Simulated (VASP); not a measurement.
Input of a VASP 6.6.1 run:

File INCAR:

```
  PREC = Accurate
  ENCUT = 520
  EDIFF = 1E-7
  ISMEAR = 0
  SIGMA = 0.05
  LREAL = Auto
  LASPH = True
  NELM = 60
  ALGO = Normal
  ISIF = 2
  LWAVE = False
  LCHARG = False
  LDIPOL = True
  IDIPOL = 3
  DIPOL = 0.5 0.5 0.197
  GGA = PE
  IBRION = 2
  NSW = 65
  EDIFFG = -0.02
  LUSENCCL = False
```

KPOINTS

```
Automatic mesh
0
Gamma
  2 6 1
```

The input POSCAR:

```
MgO
1.0
   12.7611135581      0.0000000000      0.0000000000
    0.0000000000      4.2537045194      0.0000000000
    0.0000000000      0.0000000000     18.3805567790
Mg O
18 18
Selective dynamics
Direct
    0.0000000000      0.0000000000      0.0816079740  F F F
    0.0000000000      0.5000000000      0.1973200433  T T T
    0.1666666667      0.0000000000      0.1973200433  T T T
    0.1666666667      0.5000000000      0.0816079740  F F F
    0.3333333333      0.0000000000      0.0816079740  F F F
    0.3333333333      0.5000000000      0.1973200433  T T T
    0.5000000000      0.0000000000      0.1973200433  T T T
    0.5000000000      0.5000000000      0.0816079740  F F F
    0.6666666667      0.0000000000      0.0816079740  F F F
    0.6666666667      0.5000000000      0.1973200433  T T T
    0.8333333333      0.0000000000      0.1973200433  T T T
    0.8333333333      0.5000000000      0.0816079740  F F F
    0.0000000000      0.0000000000      0.3130321126  T T T
    0.1666666667      0.5000000000      0.3130321126  T T T
    0.3333333333      0.0000000000      0.3130321126  T T T
    0.5000000000      0.5000000000      0.3130321126  T T T
    0.6666666667      0.0000000000      0.3130321126  T T T
    0.8333333333      0.5000000000      0.3130321126  T T T
    0.1666666667      0.0000000000      0.0816079740  F F F
    0.1666666667      0.5000000000      0.1973200433  T T T
    0.0000000000      0.0000000000      0.1973200433  T T T
    0.0000000000      0.5000000000      0.0816079740  F F F
    0.5000000000      0.0000000000      0.0816079740  F F F
    0.5000000000      0.5000000000      0.1973200433  T T T
    0.3333333333      0.0000000000      0.1973200433  T T T
    0.3333333333      0.5000000000      0.0816079740  F F F
    0.8333333333      0.0000000000      0.0816079740  F F F
    0.8333333333      0.5000000000      0.1973200433  T T T
    0.6666666667      0.0000000000      0.1973200433  T T T
    0.6666666667      0.5000000000      0.0816079740  F F F
    0.1666666667      0.0000000000      0.3130321126  T T T
    0.0000000000      0.5000000000      0.3130321126  T T T
    0.5000000000      0.0000000000      0.3130321126  T T T
    0.3333333333      0.5000000000      0.3130321126  T T T
    0.8333333333      0.0000000000      0.3130321126  T T T
    0.6666666667      0.5000000000      0.3130321126  T T T
```

Potentials or basis: VASP PAW PBE potentials, release 64 (Mg, O).

The run is started by

```console
$ cat potpaw_PBE.64/Mg/POTCAR potpaw_PBE.64/O/POTCAR > POTCAR
$ mpirun -np 1 vasp_std > vasp.out
```

(1) Predict the energy gained by relaxing.

(2) Estimate the band gap on the k mesh.

Answers

(1) 1.9 meV/atom.

(2) 3.23 eV.

Time and hardware: the PBE relaxation behind this (36 atoms in its input) took 8.9 min of wall time on one NVIDIA H100 GPU, with one MPI rank of AMD EPYC 7R13 (Zen 3). The host and GPU were shared with other jobs.
